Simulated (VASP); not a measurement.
# MgI2 in VASP: notebook, part 2 of 2

VASP 6.6.1. Earlier steps stand in the parts before.

### Step 4. Relaxation of cell and atoms, PBE

This run uses another cell than the first one.

INCAR

```
ALGO = Normal
DIPOL = 0.5 0.5 0.500
EDIFF = 1E-7
EDIFFG = -0.005
ENCUT = 500
GGA = PE
GGA_COMPAT = F
IBRION = 2
IDIPOL = 3
ISIF = 3
ISMEAR = -1
LASPH = T
LATTICE_CONSTRAINTS = .TRUE. .TRUE. .FALSE.
LCHARG = F
LDIPOL = T
LREAL = F
LWAVE = F
NELM = 120
NELMDL = -8
NELMIN = 4
NSW = 80
PREC = Accurate
SIGMA = 0.02
```

KPOINTS

```
k-points
0
Gamma
  12 12 1
```

POSCAR

```
MgI2
1.0
    3.6398136500      0.0000000000      0.0000000000
   -1.8199068250      3.1521710859      0.0000000000
    0.0000000000      0.0000000000     18.0000000000
Mg I
1 2
Direct
    0.3333333333      0.6666666667      0.5000000000
    0.6666666667      0.3333333333      0.5987176056
    0.6666666667      0.3333333333      0.4012823944
```

Potentials or basis: VASP PAW PBE potentials, release 64 (Mg, I).

Started as:

```sh
cat potpaw_PBE.64/Mg/POTCAR potpaw_PBE.64/I/POTCAR > POTCAR
mpirun -np 1 vasp_std > vasp.out
```

OUTCAR:

```text
EDIFF = 1E-7
   EDIFFG = -0.005
   ENCUT = 500
   GGA = PE
   IBRION = 2
   ISIF = 3
   ISMEAR = -1
   LASPH = T
   LREAL = F
   NELM = 120
   NELMDL = -8
   NELMIN = 4
   NSW = 80
   PREC = Accurate

 ion  position               nearest neighbor table
   1  0.333  0.667  0.500-   2 2.75   3 2.75   2 2.75   3 2.75   2 2.75   3 2.75
   2  0.667  0.333  0.599-   1 2.75   1 2.75   1 2.75   3 3.55
   3  0.667  0.333  0.401-   1 2.75   1 2.75   1 2.75   2 3.55

  LATTYP: Found a hexagonal cell.
 ALAT       =     3.6398136500
 C/A-ratio  =     4.9453081204

  Lattice vectors:

 A1 = (   3.6398136500,   0.0000000000,   0.0000000000)
 A2 = (  -1.8199068250,   3.1521710859,   0.0000000000)
 A3 = (   0.0000000000,   0.0000000000,  18.0000000000)

Analysis of symmetry for initial positions (statically):
[... 455 lines left out ...]
      4      -3.7703      2.00000
      5      -3.1517      2.00000
      6      -3.1517      2.00000
      7      -2.7012      2.00000
      8      -2.7012      2.00000
      9       0.3226      0.00000
     10       2.4087      0.00000
     11       2.8091      0.00000
     12       3.4525      0.00000
[... 258 lines left out ...]
      1     -14.1902      2.00000
      2     -13.8150      2.00000
      3      -5.9388      2.00000
      4      -5.4436      2.00000
      5      -5.0709      2.00000
      6      -4.9935      2.00000
      7      -4.6856      2.00000
      8      -3.0461      2.00000
      9       0.8559      0.00000
     10       1.3681      0.00000
     11       4.5237      0.00000
     12       4.6818      0.00000

------------------------ aborting loop because EDIFF is reached ----------------------------------------

 vacuum level on the upper side and lower side of the slab       (xc-potential included)        -0.122        -0.122

  FORCE on cell =-STRESS in cart. coord.  units (eV):
  Direction    XX          YY          ZZ          XY          YZ          ZX
  --------------------------------------------------------------------------------------
  -------------------------------------------------------------------------------------
  Total       -0.0029576     -0.0029576     -0.0054145      0.0000000      0.0000000     -0.0000000
  in kB       -0.0180942     -0.0180942     -0.0331252      0.0000000      0.0000000     -0.0000000
  external PRESSURE =      -0.0231045 kB  Pullay stress =       0.0000000 kB
[... 18 lines left out ...]
  FREE ENERGIE OF THE ION-ELECTRON SYSTEM (eV)
  ---------------------------------------------------
  free  energy   TOTEN  =        -7.2555240250 eV

  energy  without entropy=       -7.2555240250  energy(sigma->0) =       -7.25552403

 reached required accuracy - stopping structural energy minimisation

 vacuum level on the upper side and lower side of the slab         3.321         3.321
```

OSZICAR:

```text
N       E                     dE             d eps       ncg     rms          rms(c)
DAV:   1     0.111510983576E+03    0.11151E+03   -0.49439E+03   456   0.928E+02
DAV:   2     0.501609483545E+01   -0.10649E+03   -0.10032E+03   780   0.148E+02
DAV:   3    -0.613178225894E+01   -0.11148E+02   -0.11021E+02   576   0.599E+01
[... 107 lines left out ...]
DAV:   2    -0.725553104418E+01    0.10619E-04   -0.11073E-04   488   0.733E-02    0.158E-02
DAV:   3    -0.725552639766E+01    0.46465E-05   -0.74423E-06   568   0.169E-02    0.732E-03
DAV:   4    -0.725552434312E+01    0.20545E-05   -0.28577E-06   484   0.871E-03    0.305E-03
DAV:   5    -0.725552400478E+01    0.33835E-06   -0.40543E-07   492   0.361E-03    0.278E-03
DAV:   6    -0.725552402501E+01   -0.20232E-07   -0.20988E-08   344   0.126E-03
   8 F= -.72555240E+01 E0= -.72555240E+01  d E =-.120567E-03
```

It took 3.1 min on 1 thread of Intel Xeon 6975P-C (Granite Rapids), shared host; peak memory 0.35 GiB.

What came out:

```yaml
Free_energy: -7.2555 eV
Relaxed_cell: a = 4.099 Å, b = 4.099 Å, c = 18.000 Å, α = 90.00°, β = 90.00°, γ = 120.00°
Space_group_after_relaxing_to_0.1_Å: P-6m2 (No. 187)
Energy_gained_by_relaxing: 316.3 meV/atom
Ionic_steps: 8
Band_gap_on_the_k_mesh: 2.96 eV (least direct gap 3.02 eV)
```

The path:
```csv
step,energy change (eV),largest force (eV/Å),pressure (GPa),volume (Å³)
1,0.0000,1.2896,5.44,206.52
2,-0.9472,0.0404,-0.06,264.75
3,-0.9480,0.0747,0.06,262.12
4,-0.9480,0.0592,0.01,263.30
5,-0.9485,0.0445,0.02,262.50
6,-0.9487,0.0255,0.04,261.45
7,-0.9488,0.0080,0.01,261.74
8,-0.9488,0.0009,0.00,261.88
```

Final structure:
```
Mg I
1.0
     4.09877    0.00000    0.00000
    -2.04938    3.54964    0.00000
     0.00000    0.00000   18.00000
Mg I
1 2
Direct
  0.33333 0.66667 0.50000
  0.66667 0.33333 0.60265
  0.66667 0.33333 0.39735
```

Caveat: the volume moved by over 15 % at a fixed basis, so the end points are rough; the relaxation moved the vacuum too, so the length across it says nothing of the material; spin-orbit coupling is left out, which moves the levels of the heavy elements.

### Step 5. Relaxation of cell and atoms, r2SCAN

POSCAR

```
MgI2
1.0
    4.0993569042      0.0000000000      0.0000000000
   -2.0496784521      3.5501472182      0.0000000000
    0.0000000000      0.0000000000     30.9076676032
Mg I
1 2
Direct
    0.3333333333      0.6666666667      0.2911898793
    0.6666666667      0.3333333333      0.3510035956
    0.6666666667      0.3333333333      0.2313761630
```

INCAR.step1

```
SYSTEM = MgI2
PREC = Accurate
ENCUT = 550
ISMEAR = -1
SIGMA = 0.02
LREAL = .FALSE.
LASPH = .TRUE.
NELM = 120
LDIPOL = .TRUE.
IDIPOL = 3
DIPOL = 0.5 0.5 0.291
GGA = PE
ALGO = Normal
EDIFF = 1E-5
LWAVE = .TRUE.
LCHARG = .FALSE.
GGA_COMPAT = .FALSE.
IBRION = 2
ISIF = 3
EDIFFG = -0.005
NELMIN = 4
NSW = 100
NELMDL = -8
LATTICE_CONSTRAINTS = .TRUE. .TRUE. .FALSE.
```

INCAR.step2

```
SYSTEM = MgI2
PREC = Accurate
ENCUT = 550
EDIFF = 1E-7
ISMEAR = -1
SIGMA = 0.02
LREAL = .FALSE.
LASPH = .TRUE.
NELM = 120
ALGO = Normal
ISIF = 3
LWAVE = .FALSE.
LCHARG = .FALSE.
LDIPOL = .TRUE.
IDIPOL = 3
DIPOL = 0.5 0.5 0.291
METAGGA = R2SCAN
LMIXTAU = .TRUE.
IBRION = 2
NSW = 80
EDIFFG = -0.005
ISTART = 1
GGA_COMPAT = .FALSE.
NELMIN = 4
LATTICE_CONSTRAINTS = .TRUE. .TRUE. .FALSE.
```

KPOINTS

```
regular mesh
0
G
  6 6 1
  0 0 0
```

Started as:

```sh
cat potpaw_PBE.64/Mg/POTCAR potpaw_PBE.64/I/POTCAR > POTCAR
cp INCAR.step1 INCAR
mpirun -np 1 vasp_std > vasp.out
cp INCAR.step2 INCAR
mpirun -np 1 vasp_std > vasp.out
```

Run time: 16 min. Hardware: 1 thread of Intel Xeon 6975P-C (Granite Rapids), shared host; peak memory 0.7 GiB.

The run converged. Its results:

```yaml
Free_energy: -56.3627 eV
Relaxed_cell: a = 4.079 Å, b = 4.079 Å, c = 30.908 Å, α = 90.00°, β = 90.00°, γ = 120.00°
Space_group_after_relaxing_to_0.1_Å: P-6m2 (No. 187)
Energy_gained_by_relaxing: 0.7 meV/atom
Ionic_steps: 6
Band_gap_on_the_k_mesh: 3.52 eV (least direct gap 3.78 eV)
```

The path:
| step | energy change (eV) | largest force (eV/Å) | pressure (GPa) | volume (Å³) |
| --- | --- | --- | --- | --- |
| 1 | 0.0000 | 0.0833 | -0.10 | 449.81 |
| 2 | -0.0019 | 0.0418 | -0.03 | 445.87 |
| 3 | -0.0020 | 0.0304 | -0.01 | 444.81 |
| 4 | -0.0020 | 0.0292 | -0.01 | 444.71 |
| 5 | -0.0021 | 0.0179 | 0.00 | 444.98 |
| 6 | -0.0022 | 0.0003 | 0.00 | 445.40 |

Final structure:
```yaml
crystal:
  lattice:
    - [4.07922, 0.00000, 0.00000]
    - [-2.03961, 3.53271, 0.00000]
    - [0.00000, 0.00000, 30.90767]
  atoms:
    - { symbol: Mg, position: [0.33333, 0.66667, 0.29119] }
    - { symbol: I, position: [0.66667, 0.33333, 0.35069] }
    - { symbol: I, position: [0.66667, 0.33333, 0.23169] }
```

Levels at points of the mesh, in eV from the valence-band top:
| k point | band 4 | band 5 | band 6 | band 7 | band 8 | band 9 | band 10 | band 11 | band 12 |
| --- | --- | --- | --- | --- | --- | --- | --- | --- | --- |
| (0.00, 0.00, 0.00) | -1.12 | -0.48 | -0.48 | 0.00 | 0.00 | 3.78 | 5.95 | 6.24 | 6.56 |
| (0.50, 0.00, 0.00) | -2.95 | -2.63 | -1.29 | -0.72 | -0.46 | 3.52 | 4.25 | 6.08 | 7.42 |

Caveat: the relaxation moved the vacuum too, so the length across it says nothing of the material; the PAW data sets were made with another functional, which shifts forces and pressure a little; spin-orbit coupling is left out, which moves the levels of the heavy elements.

### Step 6. Summary

| level | potentials or basis | cell | k mesh | cutoff (eV) | gap on the mesh (eV) | relaxed volume (Å³/atom) |
| --- | --- | --- | --- | --- | --- | --- |
| PBEsol | VASP PAW PBE potentials, release 64 (Mg, I) | relaxed from a = 4.099, b = 4.099, c = 30.908 Å, angles 90.0, 90.0, 120.0°, 3 atoms, atomic positions A | 6 × 6 × 1 | 500 | 2.88 | 144.87 |
| LDA | VASP PAW LDA potentials, release 64 (Mg, I) | relaxed from a = 4.099, b = 4.099, c = 30.908 Å, angles 90.0, 90.0, 120.0°, 3 atoms, atomic positions A | 6 × 6 × 1 | 500 | 2.74 | 140.88 |
| PBE | VASP PAW PBE potentials, release 64 (Mg, I) | relaxed from a = 3.640, b = 3.640, c = 18.000 Å, angles 90.0, 90.0, 120.0°, 3 atoms, atomic positions B | 12 × 12 × 1 | 500 | 2.96 | 87.29 |
| r2SCAN | VASP PAW PBE potentials, release 64 (Mg, I) | relaxed from a = 4.099, b = 4.099, c = 30.908 Å, angles 90.0, 90.0, 120.0°, 3 atoms, atomic positions A | 6 × 6 × 1 | 550 | 3.52 | 148.47 |

Alike in all rows: task relaxation of cell and atoms; no spin polarisation; smearing fermi-dirac 0.02 eV.

Caveats: the relaxation moved the vacuum too, so the length across it says nothing of the material; spin-orbit coupling is left out, which moves the levels of the heavy elements; the PAW data sets were made with another functional, which shifts forces and pressure a little (at least some runs); the volume moved by over 15 % at a fixed basis, so the end points are rough (at least some runs).

Absolute energies hang on the potentials; compare differences alone.
